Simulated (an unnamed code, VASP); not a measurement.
## Two plane-wave programs on LiF

```
Li F
1.0
     2.69702    0.00000    0.00000
     0.00000    2.69702    0.00000
     0.00000    0.00000   23.80000
Li F
1 1
Direct
  0.50000 0.50000 0.29412
  0.00000 0.00000 0.29412
```

Alike in both runs: functional PBE; k mesh 6 × 6 × 1; occupations gaussian, width 0.1 eV; no spin polarisation.

The unnamed code relaxed the structure, and its values are those at the end. VASP's run is a single point on that final structure, the one shown.

```csv
,VASP,unnamed code
version,VASP 6.6.1,unnamed code
potentials or method,"VASP PAW PBE potentials, release 64 (Li_sv, F)","scalar-relativistic, plane waves, PAW"
plane-wave cutoff (eV),520,420
valence electrons in the cell,10,10
```

```csv
,VASP,unnamed code,unnamed code less VASP
gap on the k mesh at the Fermi level (eV),6.23,6.23,0.000
least direct gap on the mesh (eV),6.59,6.59,+0.001
```

With one functional, cell and mesh, what is left measures potentials, basis and numerics. The unnamed code's warnings: slab cell height set.

Noted on VASP's run: the cutoff is under 1.25 times that of the potentials, so the pressure is a little rough.

Cost of the runs:

- unnamed code: 11 s of wall time on 1 thread of an Arm Neoverse V2, started by `dft run input.yaml --threads 1 --pin off --max-ram 2048MiB --backend cpu --events-out ev --progress --plain --runs-dir out`.

Each time is that of a single run on a host shared with other jobs, which can slow it. The unnamed code's time covers its whole relaxation, of 7 steps. The unnamed code was a development build.
